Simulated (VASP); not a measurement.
The system is Li.

```
Li
1.0
     1.55050    0.89518    7.58830
    -1.55050    0.89518    7.58830
     0.00000   -1.79036    7.58830
Li
3
Direct
  0.00000 0.00000 0.00000
  0.22200 0.22200 0.22200
  0.77800 0.77800 0.77800
```

| Item | Value |
| --- | --- |
| Program | VASP 6.6.1 |
| Task | relaxation of cell and atoms |
| Functional | LDA |
| Potentials or basis | VASP PAW LDA potentials, release 64 (Li_sv) |
| Cutoff | 750 eV |
| k mesh | 8 × 8 × 8 |
| Occupations | fermi-dirac, width 0.05 eV |
| Spin | no spin polarisation |

At the start: pressure -1.4 GPa; volume 21.06 Å³/atom.

Task: Where does the relaxation end?

Result: Over 7 steps the energy falls by 11.3 meV/atom and the volume is 18.89 Å³/atom (-10.3 %); space group R-3m (No. 166, to 0.1 Å) before and after.

The path:
| step | energy change (eV) | largest force (eV/Å) | pressure (GPa) | volume (Å³) |
| --- | --- | --- | --- | --- |
| 1 | 0.0000 | 0.0071 | -1.44 | 63.19 |
| 2 | -0.0142 | 0.0070 | -1.13 | 61.48 |
| 3 | -0.0326 | 0.0073 | -0.23 | 57.47 |
| 4 | -0.0334 | 0.0072 | 0.04 | 56.46 |
| 5 | -0.0334 | 0.0072 | 0.01 | 56.59 |
| 6 | -0.0335 | 0.0061 | 0.00 | 56.61 |
| 7 | -0.0339 | 0.0026 | -0.02 | 56.66 |

Final structure:
```
Li
1.0
     1.50737    0.87028    7.19850
    -1.50737    0.87028    7.19850
     0.00000   -1.74056    7.19850
Li
3
Direct
  0.00000 0.00000 0.00000
  0.22216 0.22216 0.22216
  0.77784 0.77784 0.77784
```

Time and hardware: the LDA cell relaxation behind this (3 atoms in its input) took 17 min of wall time on one MPI rank of Intel Xeon 8481C. The command was `mpirun -np 1 vasp_std > vasp.out`. The host was shared with other jobs, which can slow a run.
